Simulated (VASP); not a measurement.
# CmSe2 (P4/nmm) in VASP: a series of runs, part 2 of 2

VASP 6.6.1.

**3. Single point, PBE+U, collinear spin**

The input, INCAR:

```
PREC     = Accurate       # precision mode
ENCUT    = 520            # plane-wave cutoff, eV
EDIFF    = 1E-7           # SCF threshold, eV
ISMEAR   = 0              # smearing method
SIGMA    = 0.05           # smearing width, eV
LREAL    = F              # projectors in reciprocal space
LASPH    = T              # aspherical terms in the spheres
NELM     = 150            # most SCF steps
ALGO     = Normal         # electronic algorithm
ISIF     = 2              # what is computed and relaxed
LWAVE    = F              # write WAVECAR
LCHARG   = F              # write CHGCAR
ISPIN    = 2              # spin polarisation
MAGMOM   = 7.07 -7.07 -0.02 0.02 0 0 # initial moments
LORBIT   = 11             # projections on sites
LMAXMIX  = 6              # l up to which the mixer works
LDAU     = T              # DFT+U
LDAUTYPE = 2            
LDAUL    = 3 -1           # shell
LDAUU    = 1 0            # U, eV
LDAUJ    = 0 0          
LDAUPRINT= 1            
GGA      = PE             # functional
NBANDS   = 43             # bands
```

The input, KPOINTS:

```
Automatic mesh
0
Gamma
  5 5 3
```

The input, POSCAR:

```
CmSe2
1.0
    4.3024139615      0.0000000000      0.0000000000
    0.0000000000      4.3024139615      0.0000000000
    0.0000000000      0.0000000000      7.5852290926
Cm Se
2 4
Direct
    0.5000000000      0.0000000000      0.2058000000
    0.0000000000      0.5000000000      0.7942000000
    0.5000000000      0.0000000000      0.6497000000
    0.0000000000      0.5000000000      0.3503000000
    0.0000000000      0.0000000000      0.0000000000
    0.5000000000      0.5000000000      0.0000000000
```

Potentials or basis: VASP PAW PBE potentials, release 64 (Cm, Se).

Command:

```sh
$ cat potpaw_PBE.64/Cm/POTCAR potpaw_PBE.64/Se/POTCAR > POTCAR
$ mpirun -np 1 vasp_std > vasp.out
```

OUTCAR:

```text
PREC = Accurate
   ENCUT = 520
   EDIFF = 1E-7
   ISMEAR = 0
   LREAL = F
   LASPH = T
   NELM = 150
   ISIF = 2
   ISPIN = 2
   LORBIT = 11
   GGA = PE

 ion  position               nearest neighbor table
   1  0.500  0.000  0.206-   5 2.66   6 2.66   6 2.66   5 2.66
   2  0.000  0.500  0.794-   5 2.66   6 2.66   5 2.66   6 2.66
   3  0.500  0.000  0.650-
   4  0.000  0.500  0.350-
   5  0.000  0.000  0.000-   2 2.66   2 2.66   1 2.66   1 2.66
   6  0.500  0.500  0.000-   2 2.66   2 2.66   1 2.66   1 2.66

  LATTYP: Found a simple tetragonal cell.
 ALAT       =     4.3024139615
 C/A-ratio  =     1.7630170319

  Lattice vectors:

 A1 = (   4.3024139615,   0.0000000000,   0.0000000000)
 A2 = (   0.0000000000,   4.3024139615,   0.0000000000)
 A3 = (   0.0000000000,   0.0000000000,   7.5852290926)

Analysis of symmetry for initial positions (statically):
=====================================================================
 Subroutine PRICEL returns:
 Original cell was already a primitive cell.

 Routine SETGRP: Setting up the symmetry group for a
 simple tetragonal supercell.

 Subroutine GETGRP returns: Found 16 space group operations
 (whereof  8 operations were pure point group operations)
 out of a pool of 16 trial point group operations.

The static configuration has the point symmetry D_2d.
 The point group associated with its full space group is D_4h.

Analysis of symmetry for dynamics (positions and initial velocities):
=====================================================================
 Subroutine PRICEL returns:
 Original cell was already a primitive cell.

 Routine SETGRP: Setting up the symmetry group for a
 simple tetragonal supercell.

 Subroutine GETGRP returns: Found 16 space group operations
 (whereof  8 operations were pure point group operations)
 out of a pool of 16 trial point group operations.

The dynamic configuration has the point symmetry D_2d.
 The point group associated with its full space group is D_4h.

Analysis of structural, dynamic, and magnetic symmetry:
=====================================================================
 Subroutine PRICEL returns:
 Original cell was already a primitive cell.

 Routine SETGRP: Setting up the symmetry group for a
 simple tetragonal supercell.

 Subroutine GETGRP returns: Found 16 space group operations
 (whereof  8 operations were pure point group operations)
 out of a pool of 16 trial point group operations.

[... 214 lines left out ...]
  o =  0.0862  v =  0.0000  0.0000  0.0000  0.0000 -0.0000 -1.0000 -0.0000  0.0000  0.0000  0.0000  0.0000  0.0000  0.0000  0.0000      0.0000  0.0000  0.0000  0.0000  0.0000  0.0000  0.0000  0.0000  0.0000  0.0000  0.0000  0.0000  0.0000  0.0000
  o =  0.9499  v =  0.0000  0.0000  0.0000  0.0000  0.0000  0.0000  0.0000  0.0000 -0.0000 -0.0000  0.0000  0.0000 -1.0000  0.0000      0.0000  0.0000  0.0000  0.0000  0.0000  0.0000  0.0000  0.0000  0.0000  0.0000  0.0000  0.0000  0.0000  0.0000
  o =  0.9762  v =  0.0000  0.0000  0.0000  0.0000  0.0000  0.0000  0.0000 -0.0000  0.0000 -0.0000  1.0000  0.0000  0.0000  0.0000      0.0000  0.0000  0.0000  0.0000  0.0000  0.0000  0.0000  0.0000  0.0000  0.0000  0.0000  0.0000  0.0000  0.0000
  o =  0.9827  v =  0.0000  0.0000  0.0000  0.0000  0.0000  0.0000  0.0000  0.0000 -0.0000 -0.0000  0.0000 -0.6624 -0.0000 -0.7492      0.0000  0.0000  0.0000  0.0000  0.0000  0.0000  0.0000  0.0000  0.0000  0.0000  0.0000  0.0000  0.0000  0.0000
  o =  0.9827  v =  0.0000  0.0000  0.0000  0.0000  0.0000  0.0000  0.0000  0.7492 -0.0000 -0.6624 -0.0000  0.0000  0.0000  0.0000      0.0000  0.0000  0.0000  0.0000  0.0000  0.0000  0.0000  0.0000  0.0000  0.0000  0.0000  0.0000  0.0000  0.0000
  o =  0.9834  v =  0.0000  0.0000  0.0000  0.0000  0.0000  0.0000  0.0000  0.0000  1.0000  0.0000 -0.0000  0.0000 -0.0000 -0.0000      0.0000  0.0000  0.0000  0.0000  0.0000  0.0000  0.0000  0.0000  0.0000  0.0000  0.0000  0.0000  0.0000  0.0000
  o =  0.9837  v =  0.0000  0.0000  0.0000  0.0000  0.0000  0.0000  0.0000 -0.0000 -0.0000 -0.0000 -0.0000  0.7492  0.0000 -0.6624      0.0000  0.0000  0.0000  0.0000  0.0000  0.0000  0.0000  0.0000  0.0000  0.0000  0.0000  0.0000  0.0000  0.0000
  o =  0.9837  v =  0.0000  0.0000  0.0000  0.0000  0.0000  0.0000  0.0000 -0.6624  0.0000 -0.7492 -0.0000 -0.0000  0.0000  0.0000      0.0000  0.0000  0.0000  0.0000  0.0000  0.0000  0.0000  0.0000  0.0000  0.0000  0.0000  0.0000  0.0000  0.0000

 number of electron      59.9999998 magnetization       0.0000000

 Free energy of the ion-electron system (eV)
  ---------------------------------------------------
  ext. energy  EPLUGINS =         0.00000000
  ---------------------------------------------------
  free energy    TOTEN  =       -54.38847889 eV

  energy without entropy =      -54.37989313  energy(sigma->0) =      -54.38418601

 E-fermi :   6.4884     XC(G=0): -10.5262

 val. band max:        6.4531765479   @ k =   0.2000   0.2000   0.0000
 cond. band min:       6.5011142073   @ k =   0.4000   0.2000   0.3333
 fundamental gap:      0.0479376594
 Fermi energy:         6.4884203286

 spin component 1

 k-point     1 :       0.0000    0.0000    0.0000
  band No.  band energies     occupation
      1     -44.7504      1.00000
      2     -41.1137      1.00000
      3     -14.9418      1.00000
      4     -14.6985      1.00000
      5     -14.6985      1.00000
      6     -12.4777      1.00000
[... 529 lines left out ...]
     41      10.8073      0.00000
     42      11.4989      0.00000
 Fermi energy:         6.4884203286

 spin component 2

 k-point     1 :       0.0000    0.0000    0.0000
  band No.  band energies     occupation
      1     -44.7504      1.00000
      2     -41.1137      1.00000
      3     -14.9418      1.00000
      4     -14.6985      1.00000
      5     -14.6985      1.00000
      6     -12.4777      1.00000
[... 529 lines left out ...]
     41      10.8073      0.00000
     42      11.4989      0.00000
 [bands above 42 left out]

------------------------ aborting loop because EDIFF is reached ----------------------------------------

  FORCE on cell =-STRESS in cart. coord.  units (eV):
  Direction    XX          YY          ZZ          XY          YZ          ZX
  --------------------------------------------------------------------------------------
  -------------------------------------------------------------------------------------
  Total        9.9940482      9.9940482     13.6132667      0.0000000      0.0000000     -0.0000000
  in kB      114.0404524    114.0404524    155.3387644      0.0000000      0.0000000     -0.0000000
  external PRESSURE =     127.8065564 kB  Pullay stress =       0.0000000 kB

 VOLUME and BASIS-vectors are now :
 -----------------------------------------------------------------------------
  energy-cutoff  :      520.00
  volume of cell :      140.41
      direct lattice vectors                 reciprocal lattice vectors
     4.302413962  0.000000000  0.000000000     0.232427658  0.000000000  0.000000000
     0.000000000  4.302413962  0.000000000     0.000000000  0.232427658  0.000000000
     0.000000000  0.000000000  7.585229093     0.000000000  0.000000000  0.131835174

 POSITION                                       TOTAL-FORCE (eV/Angst)
 -----------------------------------------------------------------------------------
      2.15121      0.00000      1.56104        -0.000000     -0.000000      5.170879
      0.00000      2.15121      6.02419        -0.000000      0.000000     -5.170879
      2.15121      0.00000      4.92812        -0.000000     -0.000000     -0.564500
      0.00000      2.15121      2.65711         0.000000      0.000000      0.564500
      0.00000      0.00000      0.00000        -0.000000      0.000000      0.000000
      2.15121      2.15121      0.00000        -0.000000     -0.000000      0.000000
 -----------------------------------------------------------------------------------
    total drift:                                0.000000      0.000000     -0.000000

  FREE ENERGIE OF THE ION-ELECTRON SYSTEM (eV)
  ---------------------------------------------------
  free  energy   TOTEN  =       -54.3884788906 eV

  energy  without entropy=      -54.3798931288  energy(sigma->0) =      -54.38418601

 total charge

# of ion       s       p       d       f       tot
--------------------------------------------------
    1        2.167   6.281   0.866   7.084  16.398
    2        2.167   6.281   0.866   7.084  16.398
    3        1.466   2.294   0.013   0.000   3.772
    4        1.466   2.294   0.013   0.000   3.772
    5        1.476   2.504   0.068   0.000   4.048
    6        1.476   2.504   0.068   0.000   4.048
--------------------------------------------------
tot         10.219  22.157   1.893  14.168  48.436

 magnetization (x)

# of ion       s       p       d       f       tot
--------------------------------------------------
    1        0.021  -0.097   0.113   6.567   6.606
    2       -0.021   0.097  -0.113  -6.567  -6.606
    3       -0.001  -0.002  -0.001   0.000  -0.003
    4        0.001   0.002   0.001   0.000   0.003
    5        0.000   0.000   0.000   0.000   0.000
    6        0.000   0.000   0.000   0.000   0.000
--------------------------------------------------
tot          0.000   0.000   0.000  -0.000  -0.000
```

Run time: 4.3 min. Hardware: 1 thread of Intel Xeon 6975P-C (Granite Rapids), shared host; peak memory 0.36 GiB.

Results:

- Free energy: -54.3885 eV
- Pressure: 12.8 GPa
- Largest force: 5.171 eV/Å
- Band gap on the k mesh: zero (filled and empty bands overlap)
- Net moment: 0.00 μB per cell
- Site moments: Cm +6.61, -6.61; Se -0.00, +0.00 (each value once) μB
- Valence electrons inside the program's atomic spheres: Cm 16.40; Se 3.77, 4.05 (each value once)

Forces on the atoms (eV/Å):
```
Cm   0.000  0.000  5.171
Cm   0.000  0.000 -5.171
Se   0.000  0.000 -0.565
Se   0.000  0.000  0.565
Se   0.000  0.000  0.000
Se   0.000  0.000  0.000
```

Levels at points of the mesh, in eV from the Fermi level:
Spin up:
| k point | band 28 | band 29 | band 30 | band 31 | band 32 | band 33 |
| --- | --- | --- | --- | --- | --- | --- |
| (0.00, 0.00, 0.00) | -0.84 | 0.60 | 0.60 | 0.65 | 1.81 | 1.87 |
Spin down:
```csv
k point,band 26,band 27,band 28,band 29,band 30,band 31,band 32,band 33,band 34,band 35
"(0.00, 0.00, 0.00)",-1.37,-0.84,-0.84,0.60,0.60,0.65,1.81,1.87,1.91,2.31
```

Eigenvalues of the final occupation matrices:
```
    site  spin  trace                         eigenvalues
site 1 f     1   6.84  0.95 0.98 0.98 0.98 0.98 0.98 0.98
site 1 f     2   0.26  0.02 0.02 0.03 0.04 0.04 0.04 0.09
site 2 f     1   0.26  0.02 0.02 0.03 0.04 0.04 0.04 0.09
site 2 f     2   6.84  0.95 0.98 0.98 0.98 0.98 0.98 0.98
```

Caveat: the magnetic or orbital state may not be the lowest; the cell stands under pressure; spin-orbit coupling is left out, which moves the levels of the heavy elements; forces of over 1 eV/Å act on the atoms, so gaps and moduli don't describe the material at rest.

The gap in the log of VASP goes by the Fermi energy; the results here count the filled bands.